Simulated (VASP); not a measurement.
Pb: single point with PBE+D3(BJ)

Pb, a slab with vacuum:

```
CELL_PARAMETERS angstrom
3.57090 0.00000 0.00000
-1.78545 3.09249 0.00000
0.00000 0.00000 26.88924
ATOMIC_POSITIONS crystal
Pb 0.00000 0.00000 0.26100
Pb 0.66667 0.33333 0.36249
Pb 0.33333 0.66667 0.47051
Pb 0.00000 0.00000 0.57196
```

* Program: VASP 6.6.1
* Task: single point
* Functional: PBE
* Dispersion: D3(BJ)
* Potentials or basis: VASP PAW PBE potentials, release 64 (Pb_d)
* Cutoff: 400 eV
* k mesh: 12 × 12 × 1
* Occupations: methfessel-paxton, width 0.1 eV
* Spin: no spin polarisation
* Dipole correction: yes
* Further INCAR settings: ALGO = Normal; EDIFF = 1e-06; NBANDS = 36; NELMDL = -8

The largest force is 0.004 eV/Å. The band gap on the k mesh is zero (bands 28 and 29 overlap by 4.58 eV) and the dispersion energy per atom is -0.309 eV.

Forces in eV/Å, atoms in the order of the input:
```
Pb   0.000  0.000  0.001
Pb   0.000  0.000 -0.004
Pb   0.000  0.000  0.002
Pb   0.000  0.000  0.001
```

Levels at points of the mesh, in eV from the Fermi level:
```csv
k point,band 26,band 27,band 28,band 29,band 30,band 31
"(0.00, 0.00, 0.00)",-1.19,1.40,3.20,3.74,4.60,4.67
"(0.50, 0.00, 0.00)",-2.83,-2.54,-1.95,0.85,1.48,2.09
```

It took 3.4 min on 1 thread of Intel(R) Xeon(R) Processor (Emerald Rapids), on a shared host, peak memory 0.35 GiB.

Caveat: spin-orbit coupling is left out, which moves the levels of the heavy elements.
